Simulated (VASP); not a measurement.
Input of a VASP 6.6.1 run:

Contents of INCAR:

```
SYSTEM = GaSb3
ALGO = Normal
EDIFF = 1E-7
EDIFFG = -0.03
ENCUT = 500
GGA = PE
GGA_COMPAT = .False.
IBRION = 2
ISIF = 3
ISMEAR = 0
LASPH = .True.
LCHARG = .False.
LREAL = .False.
LWAVE = .False.
NELM = 120
NELMIN = 4
NSW = 80
PREC = Accurate
PSTRESS = 450.0
SIGMA = 0.02
```

File KPOINTS:

```
k-points
0
Gamma
  5 5 5
  0 0 0
```

POSCAR

```
GaSb3
1.0
    5.1300000000      0.0000000000      0.0000000000
    0.0000000000      5.1300000000      0.0000000000
    0.0000000000      0.0000000000      5.1300000000
Ga Sb
1 3
Direct
    0.0000000000      0.0000000000      0.0000000000
    0.5000000000      0.0000000000      0.0000000000
    0.0000000000      0.0000000000      0.5000000000
    0.0000000000      0.5000000000      0.0000000000
```

Potentials or basis: VASP PAW PBE potentials, release 64 (Ga_d, Sb).

Launch:

```bash
$ cat potpaw_PBE.64/Ga_d/POTCAR potpaw_PBE.64/Sb/POTCAR > POTCAR
$ mpirun -np 1 vasp_std > vasp.out
```

(1) Estimate the relaxed cell.

(2) What does it give for the band gap on the k mesh?

(3) What does it give for the relaxed volume?

(4) Predict the space group after relaxing (to 0.1 Å).

Results:

(1) a = 4.593 Å, b = 4.593 Å, c = 4.593 Å, α = 90.00°, β = 90.00°, γ = 90.00°.

(2) zero (bands 14 and 15 overlap by 1.95 eV).

(3) 24.22 Å³/atom.

(4) Pm-3m (No. 221).

Caveat: the cell is relaxed towards a set pressure, so the run minimises the enthalpy, not the energy; the volume moved by over 15 % at a fixed basis, so the end points are rough; spin-orbit coupling is left out, which moves the levels of the heavy elements.

Cost: the PBE cell relaxation behind this (4 atoms in its input) needed 3 min of wall time on one MPI rank of Intel Xeon 8481C. The host was shared, so the time is rough.
